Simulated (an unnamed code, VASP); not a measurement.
# Two plane-wave programs on ZnRuC4N4

INCAR

```
ALGO     = Normal         # electronic algorithm
EDIFF    = 1E-6           # SCF threshold, eV
ENCUT    = 700            # plane-wave cutoff, eV
GGA      = PE             # functional
GGA_COMPAT= False        
ISIF     = 2              # what is computed and relaxed
ISMEAR   = 0              # smearing method
ISPIN    = 2              # spin polarisation
LASPH    = True           # aspherical terms in the spheres
LCHARG   = False          # write CHGCAR
LMAXMIX  = 4              # l up to which the mixer works
LORBIT   = 11             # projections on sites
LREAL    = False          # projectors in reciprocal space
LWAVE    = False          # write WAVECAR
MAGMOM   = 0 1 0 0 0 0 0 0 0 0 # initial moments
NBANDS   = 47             # bands
NELM     = 200            # most SCF steps
PREC     = Accurate       # precision mode
SIGMA    = 0.1            # smearing width, eV
```

KPOINTS

```
k-points
0
Gamma
  4 4 4
```

POSCAR

```
ZnRuC4N4
1.0
    5.8566411300      0.0000000000      0.0000000000
    0.0000000000      5.8566411300      0.0000000000
    0.0000000000      0.0000000000      5.8566411300
Zn Ru C N
1 1 4 4
Direct
    0.0000000000      0.0000000000      0.0000000000
    0.5000000000      0.5000000000      0.5000000000
    0.1889787100      0.1889787100      0.1889787100
    0.1889787100      0.8110212900      0.8110212900
    0.8110212900      0.1889787100      0.8110212900
    0.8110212900      0.8110212900      0.1889787100
    0.3043178200      0.3043178200      0.3043178200
    0.3043178200      0.6956821800      0.6956821800
    0.6956821800      0.3043178200      0.6956821800
    0.6956821800      0.6956821800      0.3043178200
```

Input for the unnamed code:

```yaml
crystal:
  lattice:
    - [5.85664113, 0.0, 0.0]
    - [0.0, 5.85664113, 0.0]
    - [0.0, 0.0, 5.85664113]
  atoms:
    - { symbol: Zn, position: [0.0, 0.0, 0.0] }
    - { symbol: Ru, position: [0.5, 0.5, 0.5], spin: 1.0 }
    - { symbol: C, position: [0.18897871, 0.18897871, 0.18897871] }
    - { symbol: C, position: [0.18897871, 0.81102129, 0.81102129] }
    - { symbol: C, position: [0.81102129, 0.18897871, 0.81102129] }
    - { symbol: C, position: [0.81102129, 0.81102129, 0.18897871] }
    - { symbol: "N", position: [0.30431782, 0.30431782, 0.30431782] }
    - { symbol: "N", position: [0.30431782, 0.69568218, 0.69568218] }
    - { symbol: "N", position: [0.69568218, 0.30431782, 0.69568218] }
    - { symbol: "N", position: [0.69568218, 0.69568218, 0.30431782] }
basis:
  ecutwfc: 420
kpoints:
  mp_grid: { grid: [4, 4, 4] }
hamiltonian:
  xc: pbe
scf:
  occupations: { method: gaussian, width: 0.1 }
  lower_state_search: "off"
output:
  forces: true
  stress: true
  eigenvalues: true
  populations: true
magnetization:
  spin_polarized: true
```

Alike in both runs: task single point; functional PBE; k mesh 4 × 4 × 4; occupations gaussian, width 0.1 eV; collinear spin.

|  | VASP | unnamed code |
| --- | --- | --- |
| version | VASP 6.6.1 | unnamed code |
| potentials or method | VASP PAW PBE potentials, release 64 (Zn, Ru_sv, C, N) | scalar-relativistic, plane waves, PAW |
| plane-wave cutoff (eV) | 700 | 420 |
| valence electrons in the cell | 64 | 64 |

```csv
,VASP,unnamed code,unnamed code less VASP
gap on the k mesh at the Fermi level (eV),none,none,-
pressure (GPa),3.1,2.8,-0.25
rms of the force components (eV/Å),0.278,0.290,+0.0121
net moment per atom (μB),0.20,0.20,0.000
size of the moment on the site where the two differ most (μB),1.25,0.98,-0.276
```

Site moments also hang on the region over which each program counts them. Atom by atom the forces differ by 0.176 eV/Å (rms over components). A gap of «none» marks a metal or a gap that the smearing closes. One of these differences is far larger than is usual between the two programs; its cause wasn't traced.

Noted on VASP's run: the standard files for N, O and F lose accuracy on very short bonds.

Run times:

- unnamed code: 21 s of wall time on 1 thread of an Intel Xeon Platinum 8223CL (Skylake/Cascade Lake), started by `dft run input.yaml --threads 1 --pin off --max-ram 2560MiB --backend cpu --events-out ev --progress --plain --runs-dir out`.

Each run was timed once on a host shared with other jobs, which can slow it. A time includes anything else that the run computed. The unnamed code was a development build.
